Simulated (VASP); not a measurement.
# MgIn2N2 (R-3m) in VASP: notebook

MgIn2N2 is run at these levels: r2SCAN; tasks: single point.

Everything below comes from runs of VASP 6.6.1. Logs are shortened: lines on timing, memory, paths and dates and some standing lists are left out, and cuts for length are marked.

### 1 The cell of the first run

It takes space group R-3m (No. 166, trigonal). The conventional cell has a = 3.234 Å, b = 3.234 Å, c = 22.582 Å, α = 90.00°, β = 90.00°, γ = 120.00°. Mg (site symmetry -3m) has 6 N at 2.25 Å and 6 In at 3.04 Å within 3.1 Å. Within 2.9 Å of In (site symmetry 3m) lie 3 N at 2.19 Å and 1 In at 2.72 Å. N (site symmetry 3m) has 3 In at 2.19 Å and 3 Mg at 2.25 Å within 2.9 Å.

### 2 Single point, r2SCAN (strain -2.2%)

File POSCAR:

```
MgIn2N2
1.0
    1.6169122895      0.9335247456      7.5273176530
   -1.6169122895      0.9335247456      7.5273176530
    0.0000000000     -1.8670494912      7.5273176530
Mg In N
1 2 2
Direct
    0.0000000000      0.0000000000      0.0000000000
    0.4396942493      0.4396942493      0.4396942493
    0.5603057507      0.5603057507      0.5603057507
    0.2775039113      0.2775039113      0.2775039113
    0.7224960887      0.7224960887      0.7224960887
```

File INCAR.step1:

```
SYSTEM = MgIn2N2
PREC     = Accurate       ! precision mode
ENCUT    = 520            ! plane-wave cutoff, eV
ISMEAR   = 0              ! smearing method
SIGMA    = 0.01           ! smearing width, eV
LREAL    = .False.        ! projectors in reciprocal space
LASPH    = .True.         ! aspherical terms in the spheres
NELM     = 80             ! most SCF steps
NBANDS   = 27             ! bands
GGA      = PE             ! functional
ALGO     = Normal         ! electronic algorithm
EDIFF    = 1E-4           ! SCF threshold, eV
LWAVE    = .True.         ! write WAVECAR
LCHARG   = .False.        ! write CHGCAR
```

File INCAR.step2:

```
SYSTEM = MgIn2N2
PREC     = Accurate       ! precision mode
ENCUT    = 520            ! plane-wave cutoff, eV
EDIFF    = 1E-7           ! SCF threshold, eV
ISMEAR   = 0              ! smearing method
SIGMA    = 0.01           ! smearing width, eV
LREAL    = .False.        ! projectors in reciprocal space
LASPH    = .True.         ! aspherical terms in the spheres
NELM     = 80             ! most SCF steps
ALGO     = Normal         ! electronic algorithm
ISIF     = 2              ! what is computed and relaxed
LWAVE    = .False.        ! write WAVECAR
LCHARG   = .False.        ! write CHGCAR
METAGGA  = R2SCAN         ! meta-GGA
LMIXTAU  = .True.       
NBANDS   = 27             ! bands
ISTART   = 1
```

File KPOINTS:

```
regular mesh
0
Gamma
  10 10 10
  0 0 0
```

Potentials or basis: VASP PAW PBE potentials, release 64 (Mg, In_d, N).

Launch:

```
> cat potpaw_PBE.64/Mg/POTCAR potpaw_PBE.64/In_d/POTCAR potpaw_PBE.64/N/POTCAR > POTCAR
> cp INCAR.step1 INCAR
> mpirun -np 1 vasp_std > vasp.out
> cp INCAR.step2 INCAR
> mpirun -np 1 vasp_std > vasp.out
```

OUTCAR:

```text
SYSTEM = MgIn2N2
   PREC = Accurate
   ENCUT = 520
   EDIFF = 1E-7
   ISMEAR = 0
   LREAL = .False.
   LASPH = .True.
   NELM = 80
   ISIF = 2
   METAGGA = R2SCAN
   ISTART = 1

 ion  position               nearest neighbor table
   1  0.000  0.000  0.000-   5 2.25   5 2.25   4 2.25   4 2.25   5 2.25   4 2.25   2 3.04   3 3.04
                             2 3.04   3 3.04   2 3.04   3 3.04
   2  0.440  0.440  0.440-   5 2.19   5 2.19   5 2.19   3 2.72   1 3.04   1 3.04   1 3.04
   3  0.560  0.560  0.560-   4 2.19   4 2.19   4 2.19   2 2.72   1 3.04   1 3.04   1 3.04
   4  0.278  0.278  0.278-   3 2.19   3 2.19   3 2.19   1 2.25   1 2.25   1 2.25
   5  0.722  0.722  0.722-   2 2.19   2 2.19   2 2.19   1 2.25   1 2.25   1 2.25

  LATTYP: Found a trigonal (rhomboedric) cell.
 ALAT       =     7.7554100376
 COS(alpha) =     0.9130652538

  Lattice vectors:

 A1 = (   1.6169122895,   0.9335247456,   7.5273176530)
 A2 = (  -1.6169122895,   0.9335247456,   7.5273176530)
 A3 = (   0.0000000000,  -1.8670494912,   7.5273176530)

Analysis of symmetry for initial positions (statically):
=====================================================================
 Subroutine PRICEL returns:
 Original cell was already a primitive cell.

 Routine SETGRP: Setting up the symmetry group for a
 trigonal (rhombohedral) supercell.

 Subroutine GETGRP returns: Found 12 space group operations
 (whereof 12 operations were pure point group operations)
 out of a pool of 12 trial point group operations.

The static configuration has the point symmetry D_3d.

Analysis of symmetry for dynamics (positions and initial velocities):
=====================================================================
 Subroutine PRICEL returns:
 Original cell was already a primitive cell.

 Routine SETGRP: Setting up the symmetry group for a
 trigonal (rhombohedral) supercell.

 Subroutine GETGRP returns: Found 12 space group operations
 (whereof 12 operations were pure point group operations)
 out of a pool of 12 trial point group operations.

The dynamic configuration has the point symmetry D_3d.

 Subroutine INISYM returns: Found 12 space group operations
 (whereof 12 operations are pure point group operations),
 and found     1 'primitive' translations

----------------------------------------------------------------------------------------

                                     Primitive cell

  volume of cell :      68.1716

  direct lattice vectors                    reciprocal lattice vectors
     1.616912290  0.933524746  7.527317653     0.309231368  0.178534814  0.044283150
    -1.616912290  0.933524746  7.527317653    -0.309231368  0.178534814  0.044283150
     0.000000000 -1.867049491  7.527317653     0.000000000 -0.357069628  0.044283150

  length of vectors
     7.755410038  7.755410038  7.755410038     0.359805109  0.359805109  0.359805109

  position of ions in fractional coordinates (direct lattice)
     0.000000000  0.000000000  0.000000000
     0.439694249  0.439694249  0.439694249
     0.560305751  0.560305751  0.560305751
     0.277503911  0.277503911  0.277503911
     0.722496089  0.722496089  0.722496089

  ion indices of the primitive-cell ions
   primitive index   ion index
                 1           1
                 2           2
                 3           3
                 4           4
                 5           5

----------------------------------------------------------------------------------------

 KPOINTS: regular mesh

Automatic generation of k-mesh.
 Grid dimensions read from file:
 generate k-points for:   10   10   10

 Generating k-lattice:

  Cartesian coordinates                     Fractional coordinates (reciprocal lattice)
     0.030923137  0.017853481  0.004428315     0.100000000  0.000000000  0.000000000
    -0.030923137  0.017853481  0.004428315     0.000000000  0.100000000  0.000000000
     0.000000000 -0.035706963  0.004428315     0.000000000  0.000000000  0.100000000

  Length of vectors
     0.035980511  0.035980511  0.035980511

  Shift w.r.t. Gamma in fractional coordinates (k-lattice)
     0.000000000  0.000000000  0.000000000

 Subroutine IBZKPT returns following result:
 ===========================================

 Found    116 irreducible k-points:

 Following reciprocal coordinates:
            Coordinates               Weight
  0.000000  0.000000  0.000000      1.000000
  0.100000  0.000000 -0.000000      6.000000
  0.200000  0.000000 -0.000000      6.000000
  0.300000 -0.000000  0.000000      6.000000
  0.400000  0.000000 -0.000000      6.000000
  0.500000  0.000000  0.000000      3.000000
[... 16 lines left out ...]
  0.300000  0.300000  0.000000      6.000000
  0.400000  0.300000 -0.000000     12.000000
 [... further k-points ...]
   k-points           NKPTS =    116   k-points in BZ     NKDIM =    116   number of bands    NBANDS=     27
   number of dos      NEDOS =    301   number of ions     NIONS =      5
[... 41 lines left out ...]
   METAGGA = R2SCAN    functional components
   LHFCALC =     F    Hartree Fock is set to
   AEXX    =    0.0000 exact exchange contribution
   IVDW    =     0    specifies the selected vdW correction
   LEPSILON=     F    determine dielectric tensor
   LRPA    =     F    only Hartree local field effects (RPA)
 non-spin polarized calculation
 Gauss-broadening in eV      SIGMA  =   0.01
  energy-cutoff  :      520.00
  volume of cell :       68.17
 maximum number of plane-waves:      1859
 NGX is ok and might be reduce to    60

 number of electron      38.0000000 magnetization

 Free energy of the ion-electron system (eV)
  ---------------------------------------------------
  ext. energy  EPLUGINS =         0.00000000
  ---------------------------------------------------
  free energy    TOTEN  =       -69.28968338 eV

  energy without entropy =      -69.28968338  energy(sigma->0) =      -69.28968338

 E-fermi :   7.5987     XC(G=0): -11.9454

 val. band max:        7.4832779655   @ k =  -0.4000   0.5000   0.4000
 cond. band min:       8.4168225812   @ k =   0.5000   0.5000   0.5000
 fundamental gap:      0.9335446157
 Fermi energy:         7.5986899249

 k-point     1 :       0.0000    0.0000    0.0000
  band No.  band energies     occupation
      1      -8.4339      2.00000
      2      -7.8534      2.00000
      3      -7.2185      2.00000
      4      -6.9420      2.00000
      5      -6.9420      2.00000
      6      -6.9172      2.00000
[... 19 lines left out ...]
     26      19.4294      0.00000
     27      19.4294      0.00000

 k-point     2 :       0.1000    0.0000   -0.0000
  band No.  band energies     occupation
      1      -8.4097      2.00000
      2      -7.9025      2.00000
      3      -7.2040      2.00000
      4      -6.9025      2.00000
      5      -6.8877      2.00000
      6      -6.8868      2.00000
[... 19 lines left out ...]
     26      18.4260      0.00000
     27      19.6647      0.00000

 k-point     3 :       0.2000    0.0000   -0.0000
  band No.  band energies     occupation
      1      -8.3788      2.00000
      2      -8.0249      2.00000
      3      -7.1620      2.00000
      4      -6.8588      2.00000
      5      -6.8420      2.00000
      6      -6.7932      2.00000
[... 19 lines left out ...]
     26      17.9401      0.00000
     27      18.3471      0.00000

 k-point     4 :       0.3000   -0.0000    0.0000
  band No.  band energies     occupation
      1      -8.3823      2.00000
      2      -8.1710      2.00000
      3      -7.1108      2.00000
      4      -6.9232      2.00000
      5      -6.8404      2.00000
      6      -6.7924      2.00000
[... 19 lines left out ...]
     26      17.6275      0.00000
     27      17.8574      0.00000
[... 516 lines left out ...]
      4      -6.9020      2.00000
      5      -6.8741      2.00000
      6      -6.7781      2.00000
[... 19 lines left out ...]
     26      16.8064      0.00000
     27      17.0189      0.00000

 k-point    23 :       0.3000    0.3000    0.0000
  band No.  band energies     occupation
      1      -8.3815      2.00000
      2      -8.1700      2.00000
      3      -7.0906      2.00000
      4      -6.9204      2.00000
      5      -6.8425      2.00000
      6      -6.8105      2.00000
[... 19 lines left out ...]
     26      17.6488      0.00000
     27      18.3275      0.00000

 k-point    24 :       0.4000    0.3000   -0.0000
  band No.  band energies     occupation
      1      -8.3847      2.00000
      2      -8.2322      2.00000
      3      -7.0629      2.00000
      4      -6.9357      2.00000
      5      -6.8668      2.00000
      6      -6.8069      2.00000
[... 19 lines left out ...]
     26      17.1151      0.00000
     27      18.1790      0.00000

 [... further k-points ...]

------------------------ aborting loop because EDIFF is reached ----------------------------------------

  FORCE on cell =-STRESS in cart. coord.  units (eV):
  Direction    XX          YY          ZZ          XY          YZ          ZX
  --------------------------------------------------------------------------------------
  -------------------------------------------------------------------------------------
  Total        3.7512602      3.7512602      3.7685858      0.0000000     -0.0000000      0.0000000
  in kB       88.1625166     88.1625166     88.5697058      0.0000000     -0.0000000      0.0000000
  external PRESSURE =      88.2982464 kB  Pullay stress =       0.0000000 kB

 VOLUME and BASIS-vectors are now :
 -----------------------------------------------------------------------------
  energy-cutoff  :      520.00
  volume of cell :       68.17
      direct lattice vectors                 reciprocal lattice vectors
     1.616912290  0.933524746  7.527317653     0.309231368  0.178534814  0.044283150
    -1.616912290  0.933524746  7.527317653    -0.309231368  0.178534814  0.044283150
     0.000000000 -1.867049491  7.527317653     0.000000000 -0.357069628  0.044283150

 POSITION                                       TOTAL-FORCE (eV/Angst)
 -----------------------------------------------------------------------------------
      0.00000      0.00000      0.00000         0.000000     -0.000000      0.000000
      0.00000      0.00000      9.92915         0.000000      0.000000      0.019617
      0.00000      0.00000     12.65280         0.000000     -0.000000     -0.019617
      0.00000      0.00000      6.26658         0.000000     -0.000000      0.074292
      0.00000      0.00000     16.31537         0.000000      0.000000     -0.074292
 -----------------------------------------------------------------------------------
    total drift:                                0.000000     -0.000000      0.000000

  FREE ENERGIE OF THE ION-ELECTRON SYSTEM (eV)
  ---------------------------------------------------
  free  energy   TOTEN  =       -69.2896833773 eV

  energy  without entropy=      -69.2896833773  energy(sigma->0) =      -69.28968338
```

It took 49 min on 1 thread of Intel Xeon 6975P-C (Granite Rapids), shared host; peak memory 0.68 GiB.

What came out:

```
Free energy            : -69.2897 eV
Pressure               : 8.8 GPa
Largest force          : 0.074 eV/Å
Band gap on the k mesh : 0.93 eV (least direct gap 1.01 eV)
```

Forces in eV/Å, atoms in the order of the input:
```
Mg   0.000  0.000  0.000
In   0.000  0.000  0.020
In   0.000  0.000 -0.020
N    0.000  0.000  0.074
N    0.000  0.000 -0.074
```

Levels at points of the mesh, in eV from the valence-band top:
```
           k point  band 16  band 17  band 18  band 19  band 20  band 21  band 22  band 23
(0.00, 0.00, 0.00)    -0.70    -0.70    -0.35    -0.35     2.65     4.10     6.60    10.05
(0.50, 0.00, 0.00)    -2.96    -1.83    -1.51    -0.85     2.49     3.90     4.31     7.36
(0.50, 0.50, 0.00)    -2.53    -1.95    -1.74    -1.37     1.47     4.84     5.30     7.41
(0.50, 0.50, 0.50)    -0.73    -0.32    -0.32    -0.08     0.93     4.40     7.30    10.32
```

Caveat: the cell differs from its parent crystal (strain -2.2%); the cell stands under pressure; the PAW data sets were made with another functional, which shifts forces and pressure a little; spin-orbit coupling is left out, which moves the levels of the heavy elements. A k mesh can miss the band edges.

### 3 Single point, r2SCAN

This run uses another cell than the first one, of 14.56 Å³/atom.

File POSCAR:

```
MgIn2N2
1.0
    1.6526086360      0.9541340409      7.6934971924
   -1.6526086360      0.9541340409      7.6934971924
    0.0000000000     -1.9082680818      7.6934971924
Mg In N
1 2 2
Direct
    0.0000000000      0.0000000000      0.0000000000
    0.4391451762      0.4391451762      0.4391451762
    0.5608548238      0.5608548238      0.5608548238
    0.2768625334      0.2768625334      0.2768625334
    0.7231374666      0.7231374666      0.7231374666
```

File INCAR.step1:

```
SYSTEM = MgIn2N2
ALGO = Normal
EDIFF = 1E-4
ENCUT = 520
GGA = PE
ISMEAR = 0
LASPH = .TRUE.
LCHARG = .FALSE.
LREAL = .FALSE.
LWAVE = .TRUE.
NBANDS = 27
NELM = 80
PREC = Accurate
SIGMA = 0.01
```

File INCAR.step2:

```
SYSTEM = MgIn2N2
ALGO = Normal
EDIFF = 1E-6
ENCUT = 520
ISIF = 2
ISMEAR = 0
ISTART = 1
LASPH = .TRUE.
LCHARG = .FALSE.
LMIXTAU = .TRUE.
LREAL = .FALSE.
LWAVE = .FALSE.
METAGGA = R2SCAN
NBANDS = 27
NELM = 80
PREC = Accurate
SIGMA = 0.01
```

File KPOINTS:

```
k-points
0
G
  10 10 10
  0 0 0
```

Potentials or basis: VASP PAW PBE potentials, release 64 (Mg, In_d, N).

Launch:

```
> cat potpaw_PBE.64/Mg/POTCAR potpaw_PBE.64/In_d/POTCAR potpaw_PBE.64/N/POTCAR > POTCAR
> cp INCAR.step1 INCAR
> mpirun -np 1 vasp_std > vasp.out
> cp INCAR.step2 INCAR
> mpirun -np 1 vasp_std > vasp.out
```

It took 55 min on 1 thread of Intel Xeon 6975P-C (Granite Rapids), shared host; peak memory 0.68 GiB.

It converged, with:

```yaml
Free_energy: -69.4129 eV
Pressure: 0.1 GPa
Largest_force: 0.066 eV/Å
Band_gap_on_the_k_mesh: 0.62 eV (least direct gap 0.66 eV)
```

Forces in eV/Å, atoms in the order of the input:
```
Mg   0.000  0.000  0.000
In   0.000  0.000  0.024
In   0.000  0.000 -0.024
N    0.000  0.000  0.066
N    0.000  0.000 -0.066
```

Stress tensor (GPa, compression positive):
```
 0.16  0.00  0.00
 0.00  0.16  0.00
 0.00  0.00 -0.06
```

Levels at points of the mesh, in eV from the valence-band top:
| k point | band 16 | band 17 | band 18 | band 19 | band 20 | band 21 | band 22 | band 23 |
| --- | --- | --- | --- | --- | --- | --- | --- | --- |
| (0.00, 0.00, 0.00) | -0.69 | -0.69 | -0.39 | -0.39 | 2.40 | 3.63 | 6.28 | 9.60 |
| (0.50, 0.00, 0.00) | -2.74 | -1.78 | -1.48 | -0.75 | 2.49 | 3.45 | 4.09 | 7.12 |
| (0.50, 0.50, 0.00) | -2.39 | -1.89 | -1.60 | -1.36 | 1.52 | 4.38 | 5.01 | 7.09 |
| (0.50, 0.50, 0.50) | -0.72 | -0.37 | -0.37 | -0.04 | 0.62 | 4.00 | 6.85 | 9.88 |

Caveat: the PAW data sets were made with another functional, which shifts forces and pressure a little; spin-orbit coupling is left out, which moves the levels of the heavy elements. A k mesh can miss the band edges.

### 4 Single point, r2SCAN (biaxial xy strain +2.2%)

File POSCAR:

```
MgIn2N2
1.0
    1.6892965477      0.9753158166      7.6934971924
   -1.6892965477      0.9753158166      7.6934971924
    0.0000000000     -1.9506316332      7.6934971924
Mg In N
1 2 2
Direct
    0.0000000000      0.0000000000      0.0000000000
    0.4386393322      0.4386393322      0.4386393322
    0.5613606678      0.5613606678      0.5613606678
    0.2764592476      0.2764592476      0.2764592476
    0.7235407524      0.7235407524      0.7235407524
```

File INCAR.step1:

```
PREC     = Accurate       # precision mode
ENCUT    = 520            # plane-wave cutoff, eV
ISMEAR   = -1             # smearing method
SIGMA    = 0.02           # smearing width, eV
LREAL    = False          # projectors in reciprocal space
LASPH    = True           # aspherical terms in the spheres
NELM     = 80             # most SCF steps
NBANDS   = 27             # bands
GGA      = PE             # functional
ALGO     = Normal         # electronic algorithm
EDIFF    = 1E-4           # SCF threshold, eV
LWAVE    = True           # write WAVECAR
LCHARG   = False          # write CHGCAR
```

File INCAR.step2:

```
PREC     = Accurate       # precision mode
ENCUT    = 520            # plane-wave cutoff, eV
EDIFF    = 1E-6           # SCF threshold, eV
ISMEAR   = -1             # smearing method
SIGMA    = 0.02           # smearing width, eV
LREAL    = False          # projectors in reciprocal space
LASPH    = True           # aspherical terms in the spheres
NELM     = 80             # most SCF steps
ALGO     = Normal         # electronic algorithm
ISIF     = 2              # what is computed and relaxed
LWAVE    = False          # write WAVECAR
LCHARG   = True           # write CHGCAR
METAGGA  = R2SCAN         # meta-GGA
LMIXTAU  = True         
LELF     = True           # ELF
LVHAR    = True         
NBANDS   = 27             # bands
ISTART   = 1
```

File KPOINTS:

```
Automatic mesh
0
Gamma
  10 10 10
```

Launch:

```
> cat potpaw_PBE.64/Mg/POTCAR potpaw_PBE.64/In_d/POTCAR potpaw_PBE.64/N/POTCAR > POTCAR
> cp INCAR.step1 INCAR
> mpirun -np 1 vasp_std > vasp.out
> cp INCAR.step2 INCAR
> mpirun -np 1 vasp_std > vasp.out
```

Wall time 51 min (1 thread of Intel Xeon 6975P-C (Granite Rapids), shared host); peak memory 0.7 GiB.

The run converged. Its results:

```
Free energy            : -69.3532 eV
Pressure               : -4.5 GPa
Largest force          : 0.063 eV/Å
Band gap on the k mesh : 0.33 eV
```

Forces on the atoms (eV/Å):
```
Mg   0.000  0.000  0.000
In   0.000  0.000  0.022
In   0.000  0.000 -0.022
N    0.000  0.000  0.063
N    0.000  0.000 -0.063
```

Stress tensor (GPa, compression positive):
```
-5.88  0.00  0.00
 0.00 -5.88  0.00
 0.00  0.00 -1.74
```

Levels at points of the mesh, in eV from the valence-band top:
```
           k point  band 17  band 18  band 19  band 20  band 21  band 22
(0.00, 0.00, 0.00)    -0.88    -0.60    -0.60     2.15     3.15     6.02
(0.50, 0.00, 0.00)    -1.95    -1.63    -0.76     2.44     3.11     3.86
(0.50, 0.50, 0.00)    -2.05    -1.61    -1.51     1.48     4.06     4.65
(0.50, 0.50, 0.50)    -0.57    -0.57     0.00     0.33     3.49     6.58
```

Caveat: the cell differs from its parent crystal (biaxial xy strain +2.2%); the cell stands under tension; the PAW data sets were made with another functional, which shifts forces and pressure a little; spin-orbit coupling is left out, which moves the levels of the heavy elements. A k mesh can miss the band edges.

### 5 Summary

```tsv
cell	smearing	gap on the mesh (eV)	pressure (GPa)	largest force (eV/Å)
a = 7.755 Å, angles 24.1°, 5 atoms, atomic positions A	gaussian 0.01 eV	0.93	8.8	0.07
a = 7.927 Å, angles 24.1°, 5 atoms, atomic positions B	gaussian 0.01 eV	0.62	0.1	0.07
a = 7.937 Å, angles 24.6°, 5 atoms, atomic positions C	fermi-dirac 0.02 eV	0.33	-4.5	0.06
```

Alike in all rows: task single point; level r2SCAN; potentials or basis VASP PAW PBE potentials, release 64 (Mg, In_d, N); no spin polarisation; k mesh 10 × 10 × 10; cutoff (eV) 520.

Caveats: the PAW data sets were made with another functional, which shifts forces and pressure a little; spin-orbit coupling is left out, which moves the levels of the heavy elements; the cell stands under pressure (at least some runs); the cell stands under tension (at least some runs).

Absolute energies hang on the potentials; compare differences alone.
